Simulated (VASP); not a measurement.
Set up this calculation in VASP 6.6.1, as the native input.

| Item | Value |
| --- | --- |
| Task | single point |
| Functional | PBE |
| Potentials or basis | VASP PAW PBE potentials, release 64 (Tb_3, N), 4f in core |
| Cutoff | 600 eV |
| k mesh | 10 × 10 × 4 |
| Occupations | gaussian, width 0.1 eV |
| Spin | no spin polarisation |
| Dipole correction | no |
| Further INCAR settings | ALGO = Normal; EDIFF = 1e-06; NBANDS = 32 |

The structure of Tb2N lies in POSCAR:

```
Tb2N
1.0
    3.6705993814      0.0000000000      0.0000000000
    0.0000000000      3.6705993814      0.0000000000
    0.0000000000      0.0000000000     11.4184006769
Tb N
4 2
Direct
    0.0000000000      0.5000000000      0.1120970748
    0.0000000000      0.5000000000      0.6120970748
    0.5000000000      0.0000000000      0.3879029252
    0.5000000000      0.0000000000      0.8879029252
    0.0000000000      0.0000000000      0.0000000000
    0.5000000000      0.5000000000      0.5000000000
```

The cell was generated, and may not be a known phase.

The input as run:

INCAR

```
ALGO = Normal
EDIFF = 1E-6
ENCUT = 600
GGA = PE
GGA_COMPAT = False
ISIF = 2
ISMEAR = 0
LASPH = True
LCHARG = False
LMAXMIX = 6
LREAL = False
LWAVE = False
NBANDS = 32
NELM = 200
PREC = Accurate
SIGMA = 0.1
```

KPOINTS

```
k-points
0
Gamma
  10 10 4
```

Potentials or basis: VASP PAW PBE potentials, release 64 (Tb_3, N), 4f in core.

Launch:

```bash
$ cat potpaw_PBE.64/Tb_3/POTCAR potpaw_PBE.64/N/POTCAR > POTCAR
$ mpirun -np 1 vasp_std > vasp.out
```

Results of the run:

```json
{
 "Pressure": "0.6 GPa",
 "Largest force": "0.100 eV/Å",
 "Band gap on the k mesh": "zero (bands 23 and 24 overlap by 1.63 eV)"
}
```

Caveat: spin-orbit coupling is left out, which moves the levels of the heavy elements; the 4f electrons are frozen in the core, so they carry no moment and show no levels; the run has no spin polarisation.

Wall time 4.6 min on 1 thread of Intel(R) Xeon(R) 6975P-C (Granite Rapids) (shared host), peak memory 0.48 GiB.
